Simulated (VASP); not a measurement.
# SnTe in VASP: single point with LDA

Aim: the single point of SnTe with LDA.

All numbers are computed with VASP 6.6.1; they aren't measurements. Logs are shortened: lines on timing, memory, paths and dates and some standing lists are left out, and cuts for length are marked.

## Step 1: The cell of the first run

The cell holds a slab with vacuum, 4 atoms: a = 4.456 Å, b = 4.456 Å, c = 17.457 Å, α = 90.00°, β = 90.00°, γ = 60.00°.

## Step 2: Single point, LDA

INCAR

```
PREC = Accurate
ENCUT = 400
EDIFF = 1E-6
ISMEAR = -1
SIGMA = 0.1
LREAL = False
LASPH = True
NELM = 120
ALGO = Normal
ISIF = 2
LWAVE = False
LCHARG = False
LDIPOL = True
IDIPOL = 3
DIPOL = 0.5 0.5 0.500
GGA = CA
NBANDS = 28
EFIELD = 0.1
GGA_COMPAT = False
NELMDL = -8
```

KPOINTS

```
regular mesh
0
Gamma
  4 4 1
```

POSCAR

```
SnTe
1.0
    4.4559748030      0.0000000000      0.0000000000
    2.2279874015      3.8589873780      0.0000000000
    0.0000000000      0.0000000000     17.4574322870
Sn Te
2 2
Direct
    0.0000000000      0.0000000000      0.3436931561
    0.6666666667      0.6666666667      0.5521022813
    0.3333333333      0.3333333333      0.4478977187
    1.0000000000      0.0000000000      0.6563068439
```

Potentials or basis: VASP PAW LDA potentials, release 64 (Sn_d, Te).

Started as:

```bash
cat potpaw_LDA.64/Sn_d/POTCAR potpaw_LDA.64/Te/POTCAR > POTCAR
mpirun -np 1 vasp_std > vasp.out
```

OUTCAR:

```text
PREC = Accurate
   ENCUT = 400
   EDIFF = 1E-6
   ISMEAR = -1
   LREAL = False
   LASPH = True
   NELM = 120
   ISIF = 2
   GGA = CA
   NELMDL = -8

 ion  position               nearest neighbor table
   1  0.000  0.000  0.344-   3 3.15   3 3.15   3 3.15
   2  0.667  0.667  0.552-   3 3.15   4 3.15   3 3.15   4 3.15   4 3.15   3 3.15
   3  0.333  0.333  0.448-   2 3.15   1 3.15   2 3.15   1 3.15   1 3.15   2 3.15
   4  0.000  0.000  0.656-   2 3.15   2 3.15   2 3.15

  LATTYP: Found a hexagonal cell.
 ALAT       =     4.4559748030
 C/A-ratio  =     3.9177583040

  Lattice vectors:

 A1 = (  -2.2279874015,  -3.8589873780,   0.0000000000)
 A2 = (   4.4559748030,   0.0000000000,   0.0000000000)
 A3 = (   0.0000000000,   0.0000000000,  17.4574322870)

Analysis of symmetry for initial positions (statically):
=====================================================================
 Subroutine PRICEL returns:
 Original cell was already a primitive cell.

 Routine SETGRP: Setting up the symmetry group for a
 hexagonal supercell.

 Subroutine GETGRP returns: Found  6 space group operations
 (whereof  6 operations were pure point group operations)
 out of a pool of 24 trial point group operations.

The static configuration has the point symmetry C_3v.

Analysis of symmetry for dynamics (positions and initial velocities):
=====================================================================
 An external electric field (EFIELD) may reduce the allowed symmetry operations
 Subroutine PRICEL returns:
 Original cell was already a primitive cell.

 Routine SETGRP: Setting up the symmetry group for a
 hexagonal supercell.

 Subroutine GETGRP returns: Found  6 space group operations
 (whereof  6 operations were pure point group operations)
 out of a pool of 24 trial point group operations.

The dynamic configuration has the point symmetry C_3v.

 Subroutine INISYM returns: Found  6 space group operations
 (whereof  6 operations are pure point group operations),
 and found     1 'primitive' translations

----------------------------------------------------------------------------------------

                                     Primitive cell

  volume of cell :     300.1902

  direct lattice vectors                    reciprocal lattice vectors
     4.455974803  0.000000000  0.000000000     0.224417786 -0.129567669  0.000000000
     2.227987402  3.858987378  0.000000000     0.000000000  0.259135338  0.000000000
     0.000000000  0.000000000 17.457432287     0.000000000  0.000000000  0.057282193

  length of vectors
     4.455974803  4.455974803 17.457432287     0.259135338  0.259135338  0.057282193

  position of ions in fractional coordinates (direct lattice)
     0.000000000  0.000000000  0.343693156
     0.666666667  0.666666667  0.552102281
     0.333333333  0.333333333  0.447897719
     0.000000000  0.000000000  0.656306844

  ion indices of the primitive-cell ions
   primitive index   ion index
                 1           1
                 2           2
                 3           3
                 4           4

----------------------------------------------------------------------------------------

 KPOINTS: regular mesh

Automatic generation of k-mesh.
 Grid dimensions read from file:
 generate k-points for:    4    4    1

 Generating k-lattice:

  Cartesian coordinates                     Fractional coordinates (reciprocal lattice)
     0.056104447 -0.032391917  0.000000000     0.250000000  0.000000000  0.000000000
     0.000000000  0.064783835  0.000000000     0.000000000  0.250000000  0.000000000
     0.000000000  0.000000000  0.057282193     0.000000000  0.000000000  1.000000000

  Length of vectors
     0.064783835  0.064783835  0.057282193

  Shift w.r.t. Gamma in fractional coordinates (k-lattice)
     0.000000000  0.000000000  0.000000000

 Subroutine IBZKPT returns following result:
 ===========================================

 Found      4 irreducible k-points:

 Following reciprocal coordinates:
            Coordinates               Weight
  0.000000  0.000000  0.000000      1.000000
  0.250000  0.000000  0.000000      6.000000
  0.500000  0.000000  0.000000      3.000000
  0.500000  0.250000  0.000000      6.000000
   k-points           NKPTS =      4   k-points in BZ     NKDIM =      4   number of bands    NBANDS=     28
   number of dos      NEDOS =    301   number of ions     NIONS =      4
   total plane-waves  NPLWV = 108000
   dimension x,y,z NGX =    30 NGY =   30 NGZ =  120
   dimension x,y,z NGXF=    60 NGYF=   60 NGZF=  240
   ions per type =               2   2
   NGX,Y,Z   is equivalent  to a cutoff of  11.19, 11.19, 11.43 a.u.
   NGXF,Y,Z  is equivalent  to a cutoff of  22.39, 22.39, 22.86 a.u.
 SYSTEM =  unknown system
   PREC   = accura    normal or accurate (medium, high low for compatibility)
   ISTART =      0    job   : 0-new  1-cont  2-samecut
   ICHARG =      2    charge: 1-file 2-atom 10-const
   ISPIN  =      1    spin polarized calculation?
   LNONCOLLINEAR =      F non collinear calculations
   LSORBIT =      F    spin-orbit coupling
   LASPH  =      T    aspherical Exc in radial PAW
   ENCUT  =  400.0 eV  29.40 Ry    5.42 a.u.   7.27  7.27 28.47*2*pi/ulx,y,z
   NELM   =    120;   NELMIN=  2; NELMDL= -8     # of ELM steps
   EDIFF  = 0.1E-05   stopping-criterion for ELM
   LREAL  =      F    real-space projection
   EDIFFG = 0.1E-04   stopping-criterion for IOM
   NSW    =      0    number of steps for IOM
   IBRION =     -1    ionic relax: 0-MD 1-quasi-New 2-CG
   NFREE  =      0    steps in history (QN), initial steepest desc. (CG)
   ISIF   =      2    stress and relaxation
   ISYM   =      2    0-nonsym 1-usesym 2-fastsym
   POTIM  = 0.5000    time-step for ionic-motion
   TEBEG  =    0.0;   TEEND  =   0.0 temperature during run
   PSTRESS=    0.0 pullay stress
   NELECT =      40.0000    total number of electrons
   NUPDOWN=      -1.0000    fix difference up-down
   EMIN   =  10.00;   EMAX   =-10.00  energy-range for DOS
   EFERMI =   0.00;   METHOD = LEGACY
   ISMEAR =    -1;   SIGMA  =   0.10  broadening in eV -4-tet -1-fermi 0-gaus
   EFERMI_NEDOS =   21; number of points for ismear=-14 and -15
   IALGO  =     38    algorithm
   IMIX   =      4    mixing-type and parameters
     AMIX     =   0.40;   BMIX     =  1.00
     AMIX_MAG =   1.60;   BMIX_MAG =  1.00
  volume/ion in A,a.u.               =      75.05       506.45
  Fermi-wavevector in a.u.,A,eV,Ry     =   0.836173  1.580137  9.512988  0.699185
  Thomas-Fermi vector in A             =   1.949853
   LORBIT       =      0    0 simple, 1 ext, 2 COOP (PROOUT), +10 PAW based schemes
   GGA     = CA    functional components
   LHFCALC =     F    Hartree Fock is set to
   AEXX    =    0.0000 exact exchange contribution
   IVDW    =     0    specifies the selected vdW correction
   LEPSILON=     F    determine dielectric tensor
   LRPA    =     F    only Hartree local field effects (RPA)
 non-spin polarized calculation
  energy-cutoff  :      400.00
  volume of cell :      300.19
 maximum number of plane-waves:      5499
 NGX is ok and might be reduce to    30

 number of electron      40.0000002 magnetization

 dipolmoment           0.000000      0.000000      0.215311 electrons x Angstroem

 Free energy of the ion-electron system (eV)
  ---------------------------------------------------
  ext. energy  EPLUGINS =         0.00000000
  ---------------------------------------------------
  free energy    TOTEN  =       -16.28903354 eV

  energy without entropy =      -16.28124901  energy(sigma->0) =      -16.28514128

 E-fermi :  -0.0834     XC(G=0):  -5.0350

 val. band max:       -0.4877960205   @ k =   0.0000   0.0000   0.0000
 cond. band min:       0.3333718439   @ k =   0.5000   0.0000   0.0000
 fundamental gap:      0.8211678644
 Fermi energy:        -0.0833896843

 k-point     1 :       0.0000    0.0000    0.0000
  band No.  band energies     occupation
      1     -21.8991      2.00000
      2     -21.8991      2.00000
      3     -21.8697      2.00000
      4     -21.8697      2.00000
      5     -21.8609      2.00000
      6     -21.2996      2.00000
[... 20 lines left out ...]
     27       3.8549      0.00000
     28       4.7024      0.00000

 k-point     2 :       0.2500    0.0000    0.0000
  band No.  band energies     occupation
      1     -21.8999      2.00000
      2     -21.8950      2.00000
      3     -21.8721      2.00000
      4     -21.8701      2.00000
      5     -21.8586      2.00000
      6     -21.3027      2.00000
[... 20 lines left out ...]
     27       4.0579      0.00000
     28       4.6918      0.00000

 k-point     3 :       0.5000    0.0000    0.0000
  band No.  band energies     occupation
      1     -21.9010      2.00000
      2     -21.8910      2.00000
      3     -21.8744      2.00000
      4     -21.8706      2.00000
      5     -21.8563      2.00000
      6     -21.3064      2.00000
[... 20 lines left out ...]
     27       4.1869      0.00000
     28       5.6510      0.00000

 k-point     4 :       0.5000    0.2500    0.0000
  band No.  band energies     occupation
      1     -21.8986      2.00000
      2     -21.8933      2.00000
      3     -21.8735      2.00000
      4     -21.8714      2.00000
      5     -21.8565      2.00000
      6     -21.3029      2.00000
[... 20 lines left out ...]
     27       4.9148      0.00000
     28       5.3085      0.00000

------------------------ aborting loop because EDIFF is reached ----------------------------------------

 vacuum level on the upper side and lower side of the slab       (xc-potential included)         0.045        -0.466

  FORCE on cell =-STRESS in cart. coord.  units (eV):
  Direction    XX          YY          ZZ          XY          YZ          ZX
  --------------------------------------------------------------------------------------
  -------------------------------------------------------------------------------------
  Total       -4.9848862     -4.9848862     -4.3590382      0.0000000      0.0000000      0.0000000
  in kB      -26.6053746    -26.6053746    -23.2650937      0.0000000      0.0000000      0.0000000
  external PRESSURE =     -25.4919476 kB  Pullay stress =       0.0000000 kB

 VOLUME and BASIS-vectors are now :
 -----------------------------------------------------------------------------
  energy-cutoff  :      400.00
  volume of cell :      300.19
      direct lattice vectors                 reciprocal lattice vectors
     4.455974803  0.000000000  0.000000000     0.224417786 -0.129567669  0.000000000
     2.227987402  3.858987378  0.000000000     0.000000000  0.259135338  0.000000000
     0.000000000  0.000000000 17.457432287     0.000000000  0.000000000  0.057282193

 POSITION                                       TOTAL-FORCE (eV/Angst)
 -----------------------------------------------------------------------------------
      0.00000      0.00000      6.00000         0.000000      0.000000      1.051241
      4.45597      2.57266      9.63829        -0.000000      0.000000      1.801161
      2.22799      1.28633      7.81914         0.000000      0.000000     -1.291408
      0.00000      0.00000     11.45743        -0.000000     -0.000000     -1.560994
 -----------------------------------------------------------------------------------
    total drift:                                0.000000      0.000000     -0.000043

  FREE ENERGIE OF THE ION-ELECTRON SYSTEM (eV)
  ---------------------------------------------------
  free  energy   TOTEN  =       -16.2890335430 eV

  energy  without entropy=      -16.2812490116  energy(sigma->0) =      -16.28514128

 vacuum level on the upper side and lower side of the slab         4.708         4.106
```

Wall time 65 s (1 thread of Intel Xeon (Emerald Rapids), shared host); peak memory 0.25 GiB.

What came out:

```yaml
Free_energy: -16.2890 eV
Largest_force: 1.801 eV/Å
Band_gap_on_the_k_mesh: 0.82 eV (least direct gap 0.95 eV)
```

Forces in eV/Å, atoms in the order of the input:
```
Sn   0.000  0.000  1.051
Sn   0.000  0.000  1.801
Te   0.000  0.000 -1.291
Te   0.000  0.000 -1.561
```

Caveat: spin-orbit coupling is left out, which moves the levels of the heavy elements.
